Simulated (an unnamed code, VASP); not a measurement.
# Two plane-wave programs on TaN

INCAR

```
SYSTEM = TaN
  PREC = Accurate
  ENCUT = 520
  EDIFF = 1E-7
  ISMEAR = 0
  SIGMA = 0.02
  LREAL = .FALSE.
  LASPH = .TRUE.
  NELM = 100
  ALGO = Normal
  ISIF = 2
  LWAVE = .FALSE.
  LCHARG = .FALSE.
  GGA = PE
  NBANDS = 15
```

File KPOINTS:

```
Automatic mesh
0
G
  18 18 18
  0 0 0
```

POSCAR

```
TaN
1.0
    0.0000000000      2.1790000000      2.1790000000
    2.1790000000      0.0000000000      2.1790000000
    2.1790000000      2.1790000000      0.0000000000
Ta N
1 1
Direct
    0.5000000000      0.5000000000      0.5000000000
   -0.1548875631      0.0516291877     -0.0516291877
```

Input for the unnamed code:

```yaml
crystal:
  lattice:
    - [0.0, 2.179, 2.179]
    - [2.179, 0.0, 2.179]
    - [2.179, 2.179, 0.0]
  atoms:
    - { symbol: Ta, position: [0.5, 0.5, 0.5] }
    - { symbol: "N", position: [-0.1548875631, 0.0516291877, -0.0516291877] }
basis:
  ecutwfc: 420
kpoints:
  mp_grid: { grid: [18, 18, 18] }
hamiltonian:
  xc: pbe
scf:
  occupations: { method: gaussian, width: 0.02 }
output:
  forces: true
  stress: true
  eigenvalues: true
```

Alike in both runs: task single point; functional PBE; k mesh 18 × 18 × 18; occupations gaussian, width 0.02 eV; no spin polarisation.

|  | VASP | unnamed code |
| --- | --- | --- |
| version | VASP 6.6.1 | unnamed code |
| potentials or method | VASP PAW PBE potentials, release 64 (Ta_pv, N) | scalar-relativistic, plane waves, PAW |
| plane-wave cutoff (eV) | 520 | 420 |
| valence electrons in the cell | 16 | 18 |

The unnamed code gave:

```
gap on the k mesh at the Fermi level (eV) : none
rms of the force components (eV/Å)        : 5.291
```

Question: Which values does VASP return?

Answer: gap on the k mesh at the Fermi level (eV): none; rms of the force components (eV/Å): 5.424.

Atom by atom the forces differ by 0.136 eV/Å (rms over components). A gap of «none» marks a metal or a gap that the smearing closes. VASP's potentials hold 16 valence electrons a cell and the unnamed code's 18, so a difference there can come from the potentials and not from the codes.

Neither program's run includes spin-orbit coupling.

How long it took:

|  | unnamed code | VASP |
| --- | --- | --- |
| wall time | 96 s | not given |
| run on | 1 thread | 1 core |
| processor | Intel Xeon at 2.5 GHz (Skylake/Cascade Lake) | Intel Xeon Platinum 8559C (Emerald Rapids) |
| launch command | `dft run input.yaml --threads 1 --pin off --max-ram 2560MiB --backend cpu --events-out ev --progress --plain --runs-dir out` | `mpirun -np 1 vasp_std > vasp.out` |

Each run was timed once on a host shared with other jobs, which can slow it. A run may also have computed things that aren't shown. The unnamed code was a development build. These times show the scale of the cost.
